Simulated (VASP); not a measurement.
# Rb4Li2AsO8 (a cell with a defect) in VASP: single point with PBE

Aim: the single point of Rb4Li2AsO8 (a cell with a defect) with PBE.

All numbers are computed with VASP 6.6.1; they aren't measurements. Logs are shortened: lines on timing, memory, paths and dates and some standing lists are left out, and cuts for length are marked.

## (1) The cell of the first run

The cell holds a defect, 15 atoms: a = 5.960 Å, b = 6.560 Å, c = 8.153 Å, α = 90.08°, β = 90.38°, γ = 63.63°.

## (2) Single point, PBE, collinear spin, zero start

Contents of INCAR:

```
SYSTEM = Rb4Li2AsO8
PREC = Accurate ; ENCUT = 520
EDIFF = 1E-7 ; ISMEAR = -1
SIGMA = 0.1 ; LREAL = Auto
LASPH = .TRUE. ; NELM = 150
ALGO = Normal ; ISIF = 2
LWAVE = .FALSE. ; LCHARG = .TRUE.
ISPIN = 2 ; MAGMOM = 0 0 0 0 0 0 0 0 0 0 0 0 0 0 0
LORBIT = 11 ; GGA = PE
LELF = .TRUE. ; LVHAR = .TRUE.
NBANDS = 64 ; NELECT = 94.0
```

Contents of KPOINTS:

```
regular mesh
0
G
  4 3 3
  0 0 0
```

Contents of POSCAR:

```
Rb4Li2AsO8
1.0
    5.9599260000      0.0330060000      0.0196430000
    2.9467610000     -5.8612700000      0.0043690000
   -0.0267390000     -0.0073790000     -8.1528410000
Rb As O Li
4 1 8 2
Direct
    0.3977100000      0.2000440000      0.9951630000
    0.5833680000      0.7947320000      0.4924680000
    0.9325670000      0.1233390000      0.3390920000
    0.0289290000      0.9121560000      0.8467550000
    0.3127800000      0.3677400000      0.5568990000
    0.1755970000      0.6801050000      0.5095610000
    0.8157300000      0.3074680000      0.0411250000
    0.3553100000      0.2744070000      0.3350530000
    0.6483440000      0.7141680000      0.8713660000
    0.1400050000      0.2706650000      0.6647170000
    0.8758130000      0.6985970000      0.1472870000
    0.5828980000      0.2711370000      0.6520990000
    0.3994190000      0.7349340000      0.1635550000
    0.7877340000      0.4313910000      0.7760360000
    0.2256960000      0.5584670000      0.2663890000
```

Potentials or basis: VASP PAW PBE potentials, release 64 (Rb_sv, As, O, Li_sv).

Launch:

```bash
> cat potpaw_PBE.64/Rb_sv/POTCAR potpaw_PBE.64/As/POTCAR potpaw_PBE.64/O/POTCAR potpaw_PBE.64/Li_sv/POTCAR > POTCAR
> mpirun -np 1 vasp_std > vasp.out
```

OUTCAR:

```text
SYSTEM = Rb4Li2AsO8
   PREC = Accurate
   ENCUT = 520
   EDIFF = 1E-7
   ISMEAR = -1
   LREAL = Auto
   LASPH = .TRUE.
   NELM = 150
   ISIF = 2
   ISPIN = 2
   LORBIT = 11
   GGA = PE
   NELECT = 94.0

 ion  position               nearest neighbor table
   1  0.398  0.200  0.995-   8 2.81   7 2.90  10 3.02   9 3.03  15 3.06  12 3.12   7 3.24  13 3.34
                            11 3.48  11 3.59   4 3.60   4 3.68   5 3.70  14 3.71  14 3.75  13 3.77
   2  0.583  0.795  0.492-   6 2.85  13 2.98   8 3.10   9 3.13  14 3.15  11 3.23   6 3.27  10 3.38
                            12 3.38   5 3.41  15 3.64  12 3.68   3 3.71   3 3.82  10 3.82   5 3.84
   3  0.933  0.123  0.339-   7 2.66   6 2.95   8 3.09   8 3.13  13 3.17  12 3.17  10 3.24  11 3.34
                            15 3.38   2 3.71   5 3.75   5 3.77   2 3.82  15 3.94  14 4.00  15 4.00
   4  0.029  0.912  0.847-   7 2.82   6 3.08   9 3.08  12 3.09  10 3.09  14 3.11  11 3.16  13 3.25
                             9 3.33   1 3.60   1 3.68   5 3.98  15 4.00  14 4.04   3 4.20   2 4.21
   5  0.313  0.368  0.557-  12 1.64  10 1.68   6 1.88   8 1.89  15 2.62   2 3.41   1 3.70   3 3.75
                             3 3.77   2 3.84   4 3.98   2 4.02
   6  0.176  0.680  0.510-   5 1.88  15 2.11   2 2.85   3 2.95   4 3.08   2 3.27
   7  0.816  0.307  0.041-   3 2.66   4 2.82   1 2.90   1 3.24
   8  0.355  0.274  0.335-  15 1.76   5 1.89   1 2.81   3 3.09   2 3.10   3 3.13
   9  0.648  0.714  0.871-  14 1.84   1 3.03   4 3.08   2 3.13   4 3.33
  10  0.140  0.271  0.665-   5 1.68  14 2.10   1 3.02   4 3.09   3 3.24   2 3.38   2 3.82
  11  0.876  0.699  0.147-  15 2.10   4 3.16   2 3.23   3 3.34   1 3.48   1 3.59
  12  0.583  0.271  0.652-   5 1.64  14 2.18   4 3.09   1 3.12   3 3.17   2 3.38   2 3.68
  13  0.399  0.735  0.164-  15 2.05   2 2.98   3 3.17   4 3.25   1 3.34   1 3.77
  14  0.788  0.431  0.776-   9 1.84  10 2.10  12 2.18   4 3.11   2 3.15   1 3.71   1 3.75   3 4.00
                             4 4.04
  15  0.226  0.558  0.266-   8 1.76  13 2.05  11 2.10   6 2.11   5 2.62   1 3.06   3 3.38   2 3.64
                             2 3.91   3 3.94   3 4.00   4 4.00

  LATTYP: Found a triclinic cell.
 ALAT       =     5.9600497623
 B/A-ratio  =     1.1007170101
 C/A-ratio  =     1.3679228383
 COS(alpha) =     0.0013305051
 COS(beta)  =     0.0065803995
 COS(gamma) =     0.4442240038

  Lattice vectors:

 A1 = (  -5.9599260000,  -0.0330060000,  -0.0196430000)
 A2 = (  -2.9467610000,   5.8612700000,  -0.0043690000)
 A3 = (  -0.0267390000,  -0.0073790000,  -8.1528410000)

Analysis of symmetry for initial positions (statically):
=====================================================================
 Subroutine PRICEL returns:
 Original cell was already a primitive cell.

 Routine SETGRP: Setting up the symmetry group for a
 triclinic supercell.

 Subroutine GETGRP returns: Found  1 space group operations
 (whereof  1 operations were pure point group operations)
 out of a pool of  2 trial point group operations.

The static configuration has the point symmetry C_1 .

Analysis of symmetry for dynamics (positions and initial velocities):
=====================================================================
 Subroutine PRICEL returns:
 Original cell was already a primitive cell.

 Routine SETGRP: Setting up the symmetry group for a
 triclinic supercell.

 Subroutine GETGRP returns: Found  1 space group operations
 (whereof  1 operations were pure point group operations)
 out of a pool of  2 trial point group operations.

The dynamic configuration has the point symmetry C_1 .

Analysis of structural, dynamic, and magnetic symmetry:
=====================================================================
 Subroutine PRICEL returns:
 Original cell was already a primitive cell.

 Routine SETGRP: Setting up the symmetry group for a
 triclinic supercell.

 Subroutine GETGRP returns: Found  1 space group operations
 (whereof  1 operations were pure point group operations)
 out of a pool of  2 trial point group operations.

The overall configuration has the point symmetry C_1 .

 Subroutine INISYM returns: Found  1 space group operations
 (whereof  1 operations are pure point group operations),
 and found     1 'primitive' translations

----------------------------------------------------------------------------------------

                                     Primitive cell

  volume of cell :     285.5907

  direct lattice vectors                    reciprocal lattice vectors
[... 121 lines left out ...]
   EFERMI =   0.00;   METHOD = LEGACY
   ISMEAR =    -1;   SIGMA  =   0.10  broadening in eV -4-tet -1-fermi 0-gaus
   EFERMI_NEDOS =   21; number of points for ismear=-14 and -15
   IALGO  =     38    algorithm
   IMIX   =      4    mixing-type and parameters
     AMIX     =   0.40;   BMIX     =  1.00
     AMIX_MAG =   1.60;   BMIX_MAG =  1.00
  volume/ion in A,a.u.               =      19.04       128.48
  Fermi-wavevector in a.u.,A,eV,Ry     =   1.130324  2.136002 17.383230  1.277631
  Thomas-Fermi vector in A             =   2.267020
   LORBIT       =     11    0 simple, 1 ext, 2 COOP (PROOUT), +10 PAW based schemes
   GGA     = PE    functional components
   LHFCALC =     F    Hartree Fock is set to
   AEXX    =    0.0000 exact exchange contribution
   IVDW    =     0    specifies the selected vdW correction
   LEPSILON=     F    determine dielectric tensor
   LRPA    =     F    only Hartree local field effects (RPA)
 spin polarized calculation
  energy-cutoff  :      520.00
  volume of cell :      285.59
 maximum number of plane-waves:      7706
 NGX is ok and might be reduce to    48
   NGX = 23   NGY = 25   NGZ = 31

 number of electron      94.0000007 magnetization       0.0001605

 number of electron      94.0000007 magnetization      -0.0006015

 Free energy of the ion-electron system (eV)
  ---------------------------------------------------
  ext. energy  EPLUGINS =         0.00000000
  ---------------------------------------------------
  free energy    TOTEN  =       -64.17514631 eV

  energy without entropy =      -63.40036112  energy(sigma->0) =      -63.78775372

 E-fermi :  -1.2473     XC(G=0):  -8.2581

 val. band max:       -1.2485097887   @ k =   0.2500  -0.3333   0.3333
 cond. band min:      -1.2465003649   @ k =   0.5000   0.0000   0.3333
 fundamental gap:      0.0020094237
 Fermi energy:        -1.2472590679

 spin component 1

 k-point     1 :       0.0000    0.0000    0.0000
  band No.  band energies     occupation
      1     -44.0848      1.00000
      2     -43.5445      1.00000
      3     -25.5962      1.00000
      4     -25.4678      1.00000
      5     -25.1743      1.00000
      6     -25.1444      1.00000
[... 1167 lines left out ...]
     58       6.9306      0.00000
     59       7.2048      0.00000
 Fermi energy:        -1.2472590679

 spin component 2

 k-point     1 :       0.0000    0.0000    0.0000
  band No.  band energies     occupation
      1     -44.0848      1.00000
      2     -43.5445      1.00000
      3     -25.5962      1.00000
      4     -25.4678      1.00000
      5     -25.1744      1.00000
      6     -25.1444      1.00000
[... 1167 lines left out ...]
     58       6.9306      0.00000
     59       7.2048      0.00000
 [bands above 59 left out]

------------------------ aborting loop because EDIFF is reached ----------------------------------------

  FORCE on cell =-STRESS in cart. coord.  units (eV):
  Direction    XX          YY          ZZ          XY          YZ          ZX
  --------------------------------------------------------------------------------------
  -------------------------------------------------------------------------------------
  Total       -3.9977641     -6.9174597    -10.9470298      1.3148068     -0.8572411     -1.1740679
  in kB      -22.4276479    -38.8072799    -61.4133605      7.3761292     -4.8091634     -6.5865771
  external PRESSURE =     -40.8827628 kB  Pullay stress =       0.0000000 kB

 VOLUME and BASIS-vectors are now :
 -----------------------------------------------------------------------------
  energy-cutoff  :      520.00
  volume of cell :      285.59
      direct lattice vectors                 reciprocal lattice vectors
     5.959926000  0.033006000  0.019643000     0.167323513  0.084121645 -0.000624911
     2.946761000 -5.861270000  0.004369000     0.000941724 -0.170137923  0.000150900
    -0.026739000 -0.007379000 -8.152841000     0.000403645  0.000111503 -0.122658055

 POSITION                                       TOTAL-FORCE (eV/Angst)
 -----------------------------------------------------------------------------------
      2.93319     -1.16673     -8.10472        -0.150285      0.191552     -0.088709
      5.80555     -4.64252     -4.00008         0.216214      0.055729      0.240118
      5.91241     -0.69465     -2.74571        -0.006076     -0.068496     -0.172514
      2.83768     -5.35169     -6.89891         0.074697      0.501490      0.081169
      2.93290     -2.14921     -4.53256        -1.052270     -2.497106      3.808868
      3.03703     -3.98424     -4.14795        -0.458227      2.184892     -0.545429
      5.76663     -1.77553     -0.31792         0.200352     -0.796660      0.721834
      2.91727     -1.59912     -2.72346        -0.135349      0.304688     -2.873892
      5.94527     -4.17096     -7.08825         0.128532     -0.190480     -0.817729
      1.61423     -1.58672     -5.41540        -1.384173     -0.232831     -0.183835
      7.27444     -4.06685     -1.18055        -0.313945      0.122560      0.481548
      4.25557     -1.57478     -5.30383         2.831986      0.584677     -1.171619
      4.54181     -4.29567     -1.32238         0.020407      0.191001      0.271561
      5.94529     -2.50823     -6.30954        -0.049419      0.708959     -0.174393
      2.98368     -3.26784     -2.16495         0.077556     -1.059976      0.423020
 -----------------------------------------------------------------------------------
    total drift:                               -0.001750     -0.012317     -0.012031

  FREE ENERGIE OF THE ION-ELECTRON SYSTEM (eV)
  ---------------------------------------------------
  free  energy   TOTEN  =       -64.1751463137 eV

  energy  without entropy=      -63.4003611199  energy(sigma->0) =      -63.78775372

 total charge

# of ion       s       p       d       tot
------------------------------------------
    1        1.937   5.345   0.021   7.303
    2        1.938   5.343   0.021   7.302
    3        1.938   5.344   0.024   7.306
    4        1.937   5.343   0.020   7.300
    5        1.103   1.400   0.376   2.880
    6        1.581   3.314   0.000   4.896
    7        1.602   3.100   0.000   4.701
    8        1.580   3.352   0.000   4.932
    9        1.600   3.105   0.000   4.705
   10        1.575   3.429   0.000   5.004
   11        1.607   3.043   0.000   4.649
   12        1.576   3.462   0.000   5.038
   13        1.604   3.065   0.000   4.669
   14        2.017   0.049   0.000   2.066
   15        2.029   0.067   0.000   2.096
--------------------------------------------------
tot         25.623  48.761   0.462  74.846

 magnetization (x)

# of ion       s       p       d       tot
------------------------------------------
    1        0.000   0.000   0.000   0.000
    2        0.000  -0.000   0.000  -0.000
    3        0.000  -0.000   0.000  -0.000
    4        0.000  -0.000   0.000  -0.000
    5        0.000   0.000   0.000   0.000
    6       -0.000  -0.000   0.000  -0.000
    7       -0.000   0.000   0.000   0.000
    8       -0.000  -0.000   0.000  -0.000
    9       -0.000  -0.000   0.000  -0.000
   10       -0.000  -0.000   0.000  -0.000
   11        0.000   0.001   0.000   0.001
   12       -0.000  -0.000   0.000  -0.000
   13       -0.000  -0.000   0.000  -0.000
   14       -0.000  -0.000   0.000  -0.000
   15       -0.000  -0.000   0.000  -0.000
--------------------------------------------------
tot         -0.000  -0.000   0.000  -0.000
```

Wall time 34 min (1 thread of Intel Xeon Platinum 8488C (Sapphire Rapids), shared host); peak memory 0.78 GiB.

Results:

- Free energy: -64.1751 eV
- Largest force: 4.674 eV/Å
- Net moment: 0.00 μB per cell
- Valence electrons inside the program's atomic spheres: Rb 7.30, 7.31 (each value once); As 2.88; O 4.90, 4.70, 4.93, 4.71, 5.00, 4.65, 5.04, 4.67; Li 2.07, 2.10

Forces in eV/Å, atoms in the order of the input:
```
Rb  -0.150  0.192 -0.089
Rb   0.216  0.056  0.240
Rb  -0.006 -0.068 -0.173
Rb   0.075  0.501  0.081
As  -1.052 -2.497  3.809
O   -0.458  2.185 -0.545
O    0.200 -0.797  0.722
O   -0.135  0.305 -2.874
O    0.129 -0.190 -0.818
O   -1.384 -0.233 -0.184
O   -0.314  0.123  0.482
O    2.832  0.585 -1.172
O    0.020  0.191  0.272
Li  -0.049  0.709 -0.174
Li   0.078 -1.060  0.423
```

Caveat: the cell carries a net charge on a neutralising background, which shifts energy and pressure; the cell is charged against a uniform background, so pressure and absolute levels hang on convention; the cutoff is under 1.25 times the usual one of these potentials, so pressure, stress and relaxed cells hold a basis-set (Pulay) error.
